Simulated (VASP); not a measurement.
A run of VASP 6.6.1:

File INCAR:

```
SYSTEM = CrNiC6N6
ALGO     = Normal         ! electronic algorithm
EDIFF    = 1E-7           ! SCF threshold, eV
ENCUT    = 520            ! plane-wave cutoff, eV
GGA      = PE             ! functional
ISIF     = 2              ! what is computed and relaxed
ISMEAR   = 0              ! smearing method
ISPIN    = 2              ! spin polarisation
LASPH    = .TRUE.         ! aspherical terms in the spheres
LCHARG   = .FALSE.        ! write CHGCAR
LMAXMIX  = 4              ! l up to which the mixer works
LORBIT   = 11             ! projections on sites
LREAL    = .FALSE.        ! projectors in reciprocal space
LWAVE    = .FALSE.        ! write WAVECAR
MAGMOM   = -3 2 0 0 0 0 0 0 0 0 0 0 0 0 ! initial moments
NBANDS   = 55             ! bands
NELM     = 150            ! most SCF steps
PREC     = Accurate       ! precision mode
SIGMA    = 0.1            ! smearing width, eV
```

Contents of KPOINTS:

```
k-points
0
G
  4 4 4
  0 0 0
```

Contents of POSCAR:

```
CrNiC6N6
1.0
    0.0000000000      5.1155000000      5.1155000000
    5.1155000000      0.0000000000      5.1155000000
    5.1155000000      5.1155000000      0.0000000000
Cr Ni C N
1 1 6 6
Direct
    0.0000000000      0.0000000000      0.0000000000
    0.5000000000      0.5000000000      0.5000000000
    0.8105757000      0.1894243000      0.1894243000
    0.1894243000      0.8105757000      0.1894243000
    0.1894243000      0.1894243000      0.8105757000
    0.1894243000      0.8105757000      0.8105757000
    0.8105757000      0.1894243000      0.8105757000
    0.8105757000      0.8105757000      0.1894243000
    0.6962173800      0.3037826200      0.3037826200
    0.3037826200      0.6962173800      0.3037826200
    0.3037826200      0.3037826200      0.6962173800
    0.3037826200      0.6962173800      0.6962173800
    0.6962173800      0.3037826200      0.6962173800
    0.6962173800      0.6962173800      0.3037826200
```

Potentials or basis: VASP PAW PBE potentials, release 64 (Cr_pv, Ni, C, N).

The run is started by

```bash
$ cat potpaw_PBE.64/Cr_pv/POTCAR potpaw_PBE.64/Ni/POTCAR potpaw_PBE.64/C/POTCAR potpaw_PBE.64/N/POTCAR > POTCAR
$ mpirun -np 1 vasp_std > vasp.out
```

Hardware: 1 thread of Intel(R) Xeon(R) Platinum 8488C (Sapphire Rapids) (shared host).

Estimate the wall time of this run.

Wall time 11 min on 1 thread of Intel(R) Xeon(R) Platinum 8488C (Sapphire Rapids), on a shared host, peak memory 0.61 GiB. Counts: scf iterations 29, k points 8.
